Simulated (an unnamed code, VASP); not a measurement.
## One calculation of Hf7GeO15, two programs

```
CELL_PARAMETERS angstrom
0.00000 5.06970 5.10173
5.29432 0.00000 5.10173
5.29432 5.06970 0.00000
ATOMIC_POSITIONS crystal
Hf 0.24700 0.01160 0.02690
Hf 0.26815 0.47983 0.99187
Hf 0.78394 0.95694 0.49582
Hf 0.23528 0.01684 0.50778
Hf 0.72113 0.52403 0.98539
Hf 0.23247 0.49467 0.47206
Hf 0.76305 0.02777 0.95429
Ge 0.68746 0.45731 0.46705
O 0.02384 0.34736 0.06414
O 0.53159 0.87213 0.54513
O 0.39249 0.42738 0.68967
O 0.90202 0.96946 0.17242
O 0.16930 0.35695 0.33822
O 0.62677 0.87109 0.88168
O 0.34657 0.65950 0.10299
O 0.85012 0.15235 0.60251
O 0.14725 0.85471 0.39984
O 0.62773 0.36312 0.91020
O 0.42028 0.07370 0.14365
O 0.91177 0.59908 0.65890
O 0.17784 0.16052 0.73583
O 0.07109 0.78967 0.85057
O 0.60081 0.31483 0.34989
```

Alike in both runs: functional PBE; k mesh 1 × 1 × 1; occupations fermi-dirac, width 0.01 eV; no spin polarisation.

The unnamed code relaxed the structure, and its values are those at the end. VASP's run is a single point on that final structure, the one shown.

|  | VASP | unnamed code |
| --- | --- | --- |
| version | VASP 6.6.1 | unnamed code |
| potentials or method | VASP PAW PBE potentials, release 64 (Hf_pv, Ge_d, O), cutoff 520 eV | plane-wave PAW DFT |
| valence electrons in the cell | 174 | 286 |

```csv
,VASP,unnamed code,unnamed code less VASP
rms of the force components (eV/Å),0.047,0.004,-0.0432
```

VASP's potentials hold 174 valence electrons a cell and the unnamed code's 286, so a difference there can come from the potentials and not from the codes.

Neither program's run includes spin-orbit coupling.

How long it took:

|  | unnamed code | VASP |
| --- | --- | --- |
| wall time | 5.5 s | not given |
| run on | 8 threads | 1 core |
| processor | Intel Xeon 6975P-C (Granite Rapids) | Intel Xeon 6975P-C (Granite Rapids) |
| launch command | `dft run input.yaml --threads 8 --pin off --max-ram 18841MiB --backend cpu --events-out ev --progress --plain --runs-dir out` | `mpirun -np 1 vasp_gam > vasp.out` |

Each run was timed once on a host shared with other jobs, which can slow it. The unnamed code's time covers its whole relaxation, of 12 steps. The unnamed code was a development build. These times show the scale of the cost.
